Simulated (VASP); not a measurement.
A run of VASP 6.6.1 is set up as follows.

INCAR

```
SYSTEM = O
  ALGO = Normal
  EDIFF = 1E-6
  ENCUT = 520
  GGA = PS
  GGA_COMPAT = .FALSE.
  ISIF = 2
  ISMEAR = 0
  ISPIN = 2
  LASPH = .TRUE.
  LCHARG = .FALSE.
  LORBIT = 11
  LREAL = .FALSE.
  LWAVE = .FALSE.
  MAGMOM = 1.1 1.1
  NBANDS = 17
  NELM = 200
  NELMDL = -8
  PREC = Accurate
  SIGMA = 0.005
```

KPOINTS

```
k-points
0
G
  1 1 1
  0 0 0
```

File POSCAR:

```
O
1.0
   11.6260970939      0.0000000000      0.0000000000
    0.0000000000     12.1260970939      0.0000000000
    0.0000000000      0.0000000000     12.6260970939
O
2
Direct
    0.5542115400      0.5233080100      0.5063545600
    0.4561228300      0.4905490000      0.4936489100
```

Potentials or basis: VASP PAW PBE potentials, release 64 (O).

Command:

```bash
$ cat potpaw_PBE.64/O/POTCAR > POTCAR
$ mpirun -np 1 vasp_gam > vasp.out
```

Predict the net moment.

2.00 μB per cell.

Predict the gap between the frontier levels.

2.26 eV.

Predict the largest force.

0.700 eV/Å.

What does it give for the site moments?

O +0.81 μB.

Forces in eV/Å, atoms in the order of the input:
```
O    0.656  0.228  0.093
O   -0.656 -0.228 -0.093
```

Caveat: the standard files for N, O and F lose accuracy on very short bonds; the PAW data sets were made with another functional, which shifts forces and pressure a little.

Run time: the PBEsol single point behind this (2 atoms in its input) took 4.8 min of wall time on one MPI rank of Intel Xeon 8481C. The host was shared, so the time is rough.
